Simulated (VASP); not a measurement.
The system is Pt.

```xyz
1
Lattice="2.7731 0.0000 0.0000 1.3866 2.4016 0.0000 1.3866 0.8005 2.2643" Properties=species:S:1:pos:R:3 pbc="T T T"
Pt    0.0000    0.0000    0.0000
```

| Item | Value |
| --- | --- |
| Program | VASP 6.6.1 |
| Task | relaxation of volume and atoms at fixed shape |
| Functional | r2SCAN |
| Potentials or basis | VASP PAW PBE potentials, release 64 (Pt) |
| Cutoff | 550 eV |
| k mesh | 10 × 10 × 10 |
| Occupations | fermi-dirac, width 0.1 eV |
| Spin | no spin polarisation |

At the start: pressure 5.3 GPa; volume 15.08 Å³/atom.

Q: Where does the relaxation end?

A: Over 3 steps the energy falls by 4.6 meV/atom and the volume is 15.37 Å³/atom (+1.9 %); space group Fm-3m (No. 225, to 0.1 Å) before and after.

The path:
| step | energy change (eV) | largest force (eV/Å) | pressure (GPa) | volume (Å³) |
| --- | --- | --- | --- | --- |
| 1 | 0.0000 | 0.0000 | 5.31 | 15.08 |
| 2 | 0.0292 | 0.0000 | -12.22 | 16.20 |
| 3 | -0.0046 | 0.0000 | -0.08 | 15.37 |

Final structure:
```
Pt
1.0
     2.79079    0.00000    0.00000
     1.39540    2.41690    0.00000
     1.39540    0.80563    2.27867
Pt
1
Direct
  0.00000 0.00000 0.00000
```

Caveat: the PAW data sets were made with another functional, which shifts forces and pressure a little.

Run time: the r2SCAN cell relaxation behind this needed 2.3 min on one MPI rank of Intel Xeon 8481C. Launch command: `mpirun -np 1 vasp_std > vasp.out`. The host was shared, so the time is rough.
